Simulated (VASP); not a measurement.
SmAu, 2 atoms in the cell. It takes space group Pm-3m (No. 221, cubic). The conventional cell has a = 3.572 Å, b = 3.572 Å, c = 3.572 Å, α = 90.00°, β = 90.00°, γ = 90.00°. Sm (site symmetry m-3m) has 8 Au at 3.09 Å and 6 Sm at 3.57 Å within 4.1 Å. Within 4.1 Å of Au (site symmetry m-3m) lie 8 Sm at 3.09 Å and 6 Au at 3.57 Å. 

```yaml
Program: VASP 6.6.1
Task: single point
Functional: PBEsol
Potentials_or_basis: VASP PAW PBE potentials, release 64 (Sm, Au)
Cutoff: 600 eV
k_mesh: 6 × 6 × 6
Occupations: fermi-dirac, width 0.05 eV
Spin: collinear spin, ferromagnetic start
Starting_moments: "[5.0, 0.0] μB"
Dipole_correction: no
Further_INCAR_settings: ALGO = Normal; EDIFF = 1e-06; NBANDS = 24
```

Potentials or basis: VASP PAW PBE potentials, release 64 (Sm, Au).

Run with:

```bash
$ cat potpaw_PBE.64/Sm/POTCAR potpaw_PBE.64/Au/POTCAR > POTCAR
$ mpirun -np 1 vasp_std > vasp.out
```

Hardware: 1 thread of AMD EPYC 7R13 Processor (Zen 3), on a shared host.

Problem. How long does it take, and how much memory?

Solution. Run time: 88 s on 1 thread of AMD EPYC 7R13 Processor (Zen 3) (shared host), peak memory 0.2 GiB. Counts: scf iterations 19, k points 20.
